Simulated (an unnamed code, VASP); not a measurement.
As3P2 in VASP and in the unnamed code

```xyz
5
Lattice="4.7129 0.0000 0.0000 -2.3565 4.0815 0.0000 0.0000 0.0000 5.7391" Properties=species:S:1:pos:R:3 pbc="T T T"
P     0.0000    2.7210    1.1061
P     2.3565    1.3605    4.6330
As    0.0000    0.0000    0.0000
As    0.0000    2.7210    4.4983
As    2.3565    1.3605    1.2408
```

Alike in both runs: functional PBE; k mesh 12 × 12 × 6; occupations gaussian, width 0.1 eV; no spin polarisation.

The unnamed code relaxed the structure, and its values are those at the end. VASP's run is a single point on that final structure, the one shown.

|  | VASP | unnamed code |
| --- | --- | --- |
| version | VASP 6.6.1 | unnamed code |
| potentials or method | VASP PAW PBE potentials, release 64 (P, As) | scalar-relativistic, plane waves, PAW |
| plane-wave cutoff (eV) | 520 | 420 |
| valence electrons in the cell | 25 | 55 |

The unnamed code gave:

- gap on the k mesh at the Fermi level (eV): none
- pressure (GPa): 0.0
- rms of the force components (eV/Å): 0.000

Question: Estimate VASP's values.

Answer: gap on the k mesh at the Fermi level (eV): none; pressure (GPa): 0.1; rms of the force components (eV/Å): 0.007.

A gap of «none» marks a metal or a gap that the smearing closes. VASP's potentials hold 25 valence electrons a cell and the unnamed code's 55, so a difference there can come from the potentials and not from the codes.

Run times:

|  | VASP | unnamed code |
| --- | --- | --- |
| wall time | not given | 15 min |
| run on | 1 core | 1 thread |
| processor | virtual AMD Turin | Arm Neoverse N1 |
| launch command | `mpirun -np 1 vasp_std > vasp.out` | `dft run input.yaml --threads 1 --pin off --max-ram 2560MiB --backend cpu --events-out ev --progress --plain --runs-dir out` |

Each time is that of a single run on a host shared with other jobs, which can slow it. The unnamed code's time covers its whole relaxation, of 19 steps. The unnamed code was a development build. These times show the scale of the cost.
